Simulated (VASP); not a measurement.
# Nd2ScCl2 (Cmmm) in VASP: further runs

Nd2ScCl2 is run at these levels: PBE; tasks: single point, relaxation of cell and atoms.

Program: VASP 6.6.1. These are calculated values, not measurements. Logs are shortened: lines on timing, memory, paths and dates and some standing lists are left out, and cuts for length are marked.

### Step 1. The cell of the first run

Symmetry: Cmmm, No. 65, orthorhombic system. The conventional cell has a = 3.914 Å, b = 16.877 Å, c = 3.987 Å, α = 90.00°, β = 90.00°, γ = 90.00°. Within 4.3 Å of Nd (site symmetry m2m) lie 6 Cl at 2.87 to 4.21 Å and 4 Sc at 3.45 Å and 5 Nd at 3.91 to 4.06 Å. Within 3.6 Å of Sc (site symmetry mmm) lie 2 Cl at 2.70 Å and 8 Nd at 3.45 Å. Cl (site symmetry m2m) has 1 Sc at 2.70 Å and 4 Nd at 2.87 Å and 2 Cl at 3.61 Å within 3.7 Å.

The cell was generated, and may not be a known phase.

### Step 2. Single point, PBE

Contents of INCAR:

```
ALGO = Normal ; EDIFF = 1E-6
ENCUT = 500 ; GGA = PE
GGA_COMPAT = F ; ISIF = 2
ISMEAR = 0 ; LASPH = T
LCHARG = F ; LMAXMIX = 6
LREAL = F ; LWAVE = F
NBANDS = 32 ; NELM = 200
PREC = Accurate ; SIGMA = 0.1
```

Contents of KPOINTS:

```
k-points
0
Gamma
  4 4 4
```

Contents of POSCAR:

```
Nd2ScCl2
1.0
    1.9571017551     -8.4385651265      0.0000000000
    1.9571017551      8.4385651265      0.0000000000
    0.0000000000      0.0000000000      3.9873850593
Nd Sc Cl
2 1 2
Direct
    0.3798303060      0.6201696940      0.5000000000
    0.6201696940      0.3798303060      0.5000000000
    0.0000000000      0.0000000000      0.0000000000
    0.1602520583      0.8397479417      0.0000000000
    0.8397479417      0.1602520583      0.0000000000
```

Potentials or basis: VASP PAW PBE potentials, release 64 (Nd_3, Sc_sv, Cl), 4f in core.

Launch:

```console
$ cat potpaw_PBE.64/Nd_3/POTCAR potpaw_PBE.64/Sc_sv/POTCAR potpaw_PBE.64/Cl/POTCAR > POTCAR
$ mpirun -np 1 vasp_std > vasp.out
```

OUTCAR:

```text
EDIFF = 1E-6
   ENCUT = 500
   GGA = PE
   ISIF = 2
   ISMEAR = 0
   LASPH = T
   LREAL = F
   NELM = 200
   PREC = Accurate

 ion  position               nearest neighbor table
   1  0.380  0.620  0.500-   5 2.87   5 2.87   5 2.87   5 2.87   3 3.45   3 3.45   3 3.45   3 3.45

   2  0.620  0.380  0.500-   4 2.87   4 2.87   4 2.87   4 2.87   3 3.45   3 3.45   3 3.45   3 3.45

   3  0.000  0.000  0.000-   4 2.70   5 2.70   1 3.45   1 3.45   2 3.45   2 3.45   2 3.45   2 3.45
                             1 3.45   1 3.45
   4  0.160  0.840  0.000-   3 2.70   2 2.87   2 2.87   2 2.87   2 2.87
   5  0.840  0.160  0.000-   3 2.70   1 2.87   1 2.87   1 2.87   1 2.87

  LATTYP: Found a base centered orthorhombic cell.
 ALAT       =     3.9142035102
 B/A-ratio  =     4.3117661637
 C/A-ratio  =     1.0186964088

  Lattice vectors:

 A1 = (   1.9571017551,  -8.4385651265,   0.0000000000)
 A2 = (   1.9571017551,   8.4385651265,   0.0000000000)
 A3 = (   0.0000000000,   0.0000000000,   3.9873850593)

Analysis of symmetry for initial positions (statically):
=====================================================================
 Subroutine PRICEL returns:
 Original cell was already a primitive cell.

 Routine SETGRP: Setting up the symmetry group for a
 base centered orthorhombic supercell.

 Subroutine GETGRP returns: Found  8 space group operations
 (whereof  8 operations were pure point group operations)
 out of a pool of  8 trial point group operations.

The static configuration has the point symmetry D_2h.

Analysis of symmetry for dynamics (positions and initial velocities):
=====================================================================
 Subroutine PRICEL returns:
 Original cell was already a primitive cell.

 Routine SETGRP: Setting up the symmetry group for a
 base centered orthorhombic supercell.

 Subroutine GETGRP returns: Found  8 space group operations
 (whereof  8 operations were pure point group operations)
 out of a pool of  8 trial point group operations.

The dynamic configuration has the point symmetry D_2h.

 Subroutine INISYM returns: Found  8 space group operations
 (whereof  8 operations are pure point group operations),
 and found     1 'primitive' translations

----------------------------------------------------------------------------------------

                                     Primitive cell

  volume of cell :     131.7044

  direct lattice vectors                    reciprocal lattice vectors
     1.957101755 -8.438565127  0.000000000     0.255479818 -0.059251779  0.000000000
     1.957101755  8.438565127  0.000000000     0.255479818  0.059251779  0.000000000
     0.000000000  0.000000000  3.987385059     0.000000000  0.000000000  0.250790928

  length of vectors
     8.662541698  8.662541698  3.987385059     0.262260769  0.262260769  0.250790928

  position of ions in fractional coordinates (direct lattice)
     0.379830306  0.620169694  0.500000000
     0.620169694  0.379830306  0.500000000
     0.000000000  0.000000000  0.000000000
     0.160252058  0.839747942  0.000000000
     0.839747942  0.160252058  0.000000000

  ion indices of the primitive-cell ions
   primitive index   ion index
                 1           1
                 2           2
                 3           3
                 4           4
                 5           5

----------------------------------------------------------------------------------------

 KPOINTS: k-points

Automatic generation of k-mesh.
 Grid dimensions read from file:
 generate k-points for:    4    4    4

 Generating k-lattice:

  Cartesian coordinates                     Fractional coordinates (reciprocal lattice)
     0.063869954 -0.014812945  0.000000000     0.250000000 -0.000000000  0.000000000
     0.063869954  0.014812945  0.000000000    -0.000000000  0.250000000  0.000000000
     0.000000000  0.000000000  0.062697732     0.000000000  0.000000000  0.250000000

  Length of vectors
     0.065565192  0.065565192  0.062697732

  Shift w.r.t. Gamma in fractional coordinates (k-lattice)
     0.000000000  0.000000000  0.000000000

 Subroutine IBZKPT returns following result:
 ===========================================

 Found     21 irreducible k-points:

 Following reciprocal coordinates:
            Coordinates               Weight
  0.000000  0.000000  0.000000      1.000000
  0.250000  0.000000  0.000000      4.000000
  0.500000  0.000000  0.000000      2.000000
  0.250000  0.250000  0.000000      2.000000
  0.500000  0.250000  0.000000      4.000000
 -0.250000  0.250000  0.000000      2.000000
[... 13 lines left out ...]
 -0.250000  0.250000  0.500000      2.000000
  0.500000  0.500000  0.500000      1.000000
   k-points           NKPTS =     21   k-points in BZ     NKDIM =     21   number of bands    NBANDS=     32
   number of dos      NEDOS =    301   number of ions     NIONS =      5
   total plane-waves  NPLWV = 122880
   dimension x,y,z NGX =    64 NGY =   64 NGZ =   30
   dimension x,y,z NGXF=   128 NGYF=  128 NGZF=   60
   ions per type =               2   1   2
   NGX,Y,Z   is equivalent  to a cutoff of  12.28, 12.28, 12.51 a.u.
   NGXF,Y,Z  is equivalent  to a cutoff of  24.56, 24.56, 25.02 a.u.
 SYSTEM =  unknown system
   PREC   = accura    normal or accurate (medium, high low for compatibility)
   ISTART =      0    job   : 0-new  1-cont  2-samecut
   ICHARG =      2    charge: 1-file 2-atom 10-const
   ISPIN  =      1    spin polarized calculation?
   LNONCOLLINEAR =      F non collinear calculations
   LSORBIT =      F    spin-orbit coupling
   LASPH  =      T    aspherical Exc in radial PAW
   ENCUT  =  500.0 eV  36.75 Ry    6.06 a.u.  15.79 15.79  7.27*2*pi/ulx,y,z
   NELM   =    200;   NELMIN=  2; NELMDL= -5     # of ELM steps
   EDIFF  = 0.1E-05   stopping-criterion for ELM
   LREAL  =      F    real-space projection
   EDIFFG = 0.1E-04   stopping-criterion for IOM
   NSW    =      0    number of steps for IOM
   IBRION =     -1    ionic relax: 0-MD 1-quasi-New 2-CG
   NFREE  =      0    steps in history (QN), initial steepest desc. (CG)
   ISIF   =      2    stress and relaxation
   ISYM   =      2    0-nonsym 1-usesym 2-fastsym
   POTIM  = 0.5000    time-step for ionic-motion
   TEBEG  =    0.0;   TEEND  =   0.0 temperature during run
   PSTRESS=    0.0 pullay stress
   NELECT =      47.0000    total number of electrons
   NUPDOWN=      -1.0000    fix difference up-down
   EMIN   =  10.00;   EMAX   =-10.00  energy-range for DOS
   EFERMI =   0.00;   METHOD = LEGACY
   ISMEAR =     0;   SIGMA  =   0.10  broadening in eV -4-tet -1-fermi 0-gaus
   EFERMI_NEDOS =   21; number of points for ismear=-14 and -15
   IALGO  =     38    algorithm
   IMIX   =      4    mixing-type and parameters
     AMIX     =   0.40;   BMIX     =  1.00
     AMIX_MAG =   1.60;   BMIX_MAG =  1.00
  volume/ion in A,a.u.               =      26.34       177.76
  Fermi-wavevector in a.u.,A,eV,Ry     =   1.161201  2.194352 18.345928  1.348388
  Thomas-Fermi vector in A             =   2.297775
   LORBIT       =      0    0 simple, 1 ext, 2 COOP (PROOUT), +10 PAW based schemes
   GGA     = PE    functional components
   LHFCALC =     F    Hartree Fock is set to
   AEXX    =    0.0000 exact exchange contribution
   IVDW    =     0    specifies the selected vdW correction
   LEPSILON=     F    determine dielectric tensor
   LRPA    =     F    only Hartree local field effects (RPA)
 non-spin polarized calculation
 Gauss-broadening in eV      SIGMA  =   0.10
  energy-cutoff  :      500.00
  volume of cell :      131.70
 maximum number of plane-waves:      3366
   NGX = 31   NGY = 31   NGZ = 15

 number of electron      46.9999997 magnetization

 Free energy of the ion-electron system (eV)
  ---------------------------------------------------
  ext. energy  EPLUGINS =         0.00000000
  ---------------------------------------------------
  free energy    TOTEN  =       -24.55218304 eV

  energy without entropy =      -24.52872312  energy(sigma->0) =      -24.54045308

 E-fermi :   4.9516     XC(G=0):  -9.6552

 val. band max:        4.9408390258   @ k =   0.5000   0.2500   0.5000
 cond. band min:       4.9788751254   @ k =   0.2500   0.0000   0.2500
 fundamental gap:      0.0380360996
 Fermi energy:         4.9516443473

 k-point     1 :       0.0000    0.0000    0.0000
  band No.  band energies     occupation
      1     -44.7137      2.00000
      2     -33.4670      2.00000
      3     -33.4611      2.00000
      4     -23.4978      2.00000
      5     -23.2834      2.00000
      6     -23.2760      2.00000
[... 24 lines left out ...]
     31       6.6736      0.00000
     32       6.7097      0.00000

 k-point     2 :       0.2500    0.0000    0.0000
  band No.  band energies     occupation
      1     -44.7128      2.00000
      2     -33.4554      2.00000
      3     -33.4497      2.00000
      4     -23.4978      2.00000
      5     -23.2993      2.00000
      6     -23.2742      2.00000
[... 24 lines left out ...]
     31       7.2019      0.00000
     32       7.4103      0.00000

 k-point     3 :       0.5000    0.0000    0.0000
  band No.  band energies     occupation
      1     -44.7119      2.00000
      2     -33.4437      2.00000
      3     -33.4383      2.00000
      4     -23.4978      2.00000
      5     -23.3151      2.00000
      6     -23.2724      2.00000
[... 24 lines left out ...]
     31       7.6766      0.00000
     32       7.8971      0.00000

 k-point     4 :       0.2500    0.2500    0.0000
  band No.  band energies     occupation
      1     -44.7119      2.00000
      2     -33.4437      2.00000
      3     -33.4383      2.00000
      4     -23.4978      2.00000
      5     -23.3151      2.00000
      6     -23.2724      2.00000
[... 549 lines left out ...]
     31       8.0461      0.00000
     32       8.1106      0.00000

 k-point    20 :      -0.2500    0.2500    0.5000
  band No.  band energies     occupation
      1     -44.7123      2.00000
      2     -33.4479      2.00000
      3     -33.4423      2.00000
      4     -23.4986      2.00000
      5     -23.3016      2.00000
      6     -23.2805      2.00000
[... 24 lines left out ...]
     31       7.4313      0.00000
     32       7.5100      0.00000

 k-point    21 :       0.5000    0.5000    0.5000
  band No.  band energies     occupation
      1     -44.7123      2.00000
      2     -33.4473      2.00000
      3     -33.4429      2.00000
      4     -23.4986      2.00000
      5     -23.3016      2.00000
      6     -23.2805      2.00000
[... 24 lines left out ...]
     31       7.6371      0.00000
     32       7.7682      0.00000

------------------------ aborting loop because EDIFF is reached ----------------------------------------

  FORCE on cell =-STRESS in cart. coord.  units (eV):
  Direction    XX          YY          ZZ          XY          YZ          ZX
  --------------------------------------------------------------------------------------
  -------------------------------------------------------------------------------------
  Total        0.1832828      0.1493385      0.2107961      0.0000000      0.0000000      0.0000000
  in kB        2.2296264      1.8166956      2.5643240      0.0000000      0.0000000      0.0000000
  external PRESSURE =       2.2035487 kB  Pullay stress =       0.0000000 kB

 VOLUME and BASIS-vectors are now :
 -----------------------------------------------------------------------------
  energy-cutoff  :      500.00
  volume of cell :      131.70
      direct lattice vectors                 reciprocal lattice vectors
     1.957101755 -8.438565127  0.000000000     0.255479818 -0.059251779  0.000000000
     1.957101755  8.438565127  0.000000000     0.255479818  0.059251779  0.000000000
     0.000000000  0.000000000  3.987385059     0.000000000  0.000000000  0.250790928

 POSITION                                       TOTAL-FORCE (eV/Angst)
 -----------------------------------------------------------------------------------
      1.95710      2.02812      1.99369         0.000000      0.035151      0.000000
      1.95710     -2.02812      1.99369         0.000000     -0.035151      0.000000
      0.00000      0.00000      0.00000         0.000000      0.000000      0.000000
      1.95710      5.73397      0.00000         0.000000     -0.002654      0.000000
      1.95710     -5.73397      0.00000         0.000000      0.002654     -0.000000
 -----------------------------------------------------------------------------------
    total drift:                                0.000000      0.000000      0.000000

  FREE ENERGIE OF THE ION-ELECTRON SYSTEM (eV)
  ---------------------------------------------------
  free  energy   TOTEN  =       -24.5521830392 eV

  energy  without entropy=      -24.5287231222  energy(sigma->0) =      -24.54045308
```

It took 80 s on 1 thread of Intel Xeon 6975P-C (Granite Rapids), shared host; peak memory 0.39 GiB.

Results:

```yaml
Free_energy: -24.5522 eV
Pressure: 0.2 GPa
Largest_force: 0.035 eV/Å
Band_gap_on_the_k_mesh: zero (an odd number of electrons rules out a gap without spin polarisation)
```

Forces on the atoms (eV/Å):
```
Nd   0.000  0.035  0.000
Nd   0.000 -0.035  0.000
Sc   0.000  0.000  0.000
Cl   0.000 -0.003  0.000
Cl   0.000  0.003  0.000
```

Levels at points of the mesh, in eV from the Fermi level:
```tsv
k point	band 21	band 22	band 23	band 24	band 25	band 26
(0.00, 0.00, 0.00)	-2.76	-1.81	-1.29	0.89	0.95	0.99
(0.50, 0.00, 0.00)	-1.35	-0.46	0.14	0.57	0.66	1.27
(0.50, 0.50, 0.00)	-2.38	-1.80	-1.32	0.06	0.78	1.06
(0.00, 0.00, 0.50)	-1.36	-0.69	-0.04	0.31	0.77	1.05
(0.50, 0.00, 0.50)	-0.70	-0.61	-0.55	-0.43	-0.33	2.10
(0.50, 0.50, 0.50)	-1.42	-0.46	-0.39	0.65	0.94	1.37
```

Caveat: the k points lie up to 0.41 Å⁻¹ apart, too coarse for converged energies and pressures of a metal; spin-orbit coupling is left out, which moves the levels of the heavy elements; the 4f electrons are frozen in the core, so they carry no moment and show no levels; an odd number of electrons without spin polarisation forces a metal; a magnetic or distorted state may lie lower; the run has no spin polarisation. With open d or f shells a metallic result of PBE can be an artefact of self-interaction; +U or a hybrid may open a gap.

### Step 3. Single point, PBE

This run uses another cell than the first one, of 27.42 Å³/atom.

Contents of INCAR:

```
SYSTEM = Nd2ScCl2
PREC = Accurate
ENCUT = 500
EDIFF = 1E-6
ISMEAR = 0
SIGMA = 0.1
LREAL = .FALSE.
LASPH = .TRUE.
NELM = 200
ALGO = Normal
ISIF = 2
LWAVE = .FALSE.
LCHARG = .FALSE.
GGA = PE
NBANDS = 32
GGA_COMPAT = .FALSE.
LMAXMIX = 6
```

Contents of KPOINTS:

```
regular mesh
0
G
  4 4 4
  0 0 0
```

Contents of POSCAR:

```
Nd2ScCl2
1.0
    2.1329139100     -7.8497655500      0.0000000000
    2.1329139100      7.8497655500      0.0000000000
    0.0000000000      0.0000000000      4.0942231100
Nd Sc Cl
2 1 2
Direct
    0.3624464100      0.6375535900      0.5000000000
    0.6375535900      0.3624464100      0.5000000000
    0.0000000000      0.0000000000      0.0000000000
    0.2000632400      0.7999367600      0.0000000000
    0.7999367600      0.2000632400      0.0000000000
```

Potentials or basis: VASP PAW PBE potentials, release 64 (Nd_3, Sc_sv, Cl), 4f in core.

Launch:

```console
$ cat potpaw_PBE.64/Nd_3/POTCAR potpaw_PBE.64/Sc_sv/POTCAR potpaw_PBE.64/Cl/POTCAR > POTCAR
$ mpirun -np 1 vasp_std > vasp.out
```

It took 66 s on 1 thread of Intel Xeon 6975P-C (Granite Rapids), shared host; peak memory 0.36 GiB.

Results (log left out):

| Quantity | Value |
| --- | --- |
| Free energy | -22.8103 eV |
| Pressure | -1.9 GPa |
| Largest force | 2.798 eV/Å |
| Band gap on the k mesh | zero (an odd number of electrons rules out a gap without spin polarisation) |

Forces in eV/Å, atoms in the order of the input:
```
Nd   0.000 -0.077  0.000
Nd   0.000  0.077  0.000
Sc   0.000  0.000  0.000
Cl   0.000  2.798  0.000
Cl   0.000 -2.798  0.000
```

Stress tensor (GPa, compression positive):
```
 2.63  0.00  0.00
 0.00 -1.38  0.00
 0.00  0.00 -7.04
```

Levels at points of the mesh, in eV from the Fermi level:
```
           k point  band 20  band 21  band 22  band 23  band 24  band 25  band 26  band 27
(0.00, 0.00, 0.00)    -3.88    -2.88    -1.39    -0.56     0.61     0.61     0.95     1.02
(0.50, 0.00, 0.00)    -4.12    -1.52    -0.92    -0.28    -0.08     0.56     0.75     1.03
(0.50, 0.50, 0.00)    -3.89    -2.31    -1.08    -1.07    -0.19     0.71     0.90     0.91
(0.00, 0.00, 0.50)    -4.43    -1.33    -0.64    -0.02     0.16     0.50     0.61     0.64
(0.50, 0.00, 0.50)    -3.92    -0.59    -0.41    -0.33    -0.13    -0.12     1.05     1.91
(0.50, 0.50, 0.50)    -4.46    -1.74    -0.75    -0.44     0.05     1.05     1.17     1.44
```

Caveat: the k points lie up to 0.38 Å⁻¹ apart, too coarse for converged energies and pressures of a metal; spin-orbit coupling is left out, which moves the levels of the heavy elements; the 4f electrons are frozen in the core, so they carry no moment and show no levels; an odd number of electrons without spin polarisation forces a metal; a magnetic or distorted state may lie lower; the run has no spin polarisation. Spin polarisation is off, so any magnetic state and its effect on volume and gap are missing.

(Continued in part 2 of 2.)

The gap in the log of VASP goes by the Fermi energy; the results here count the filled bands.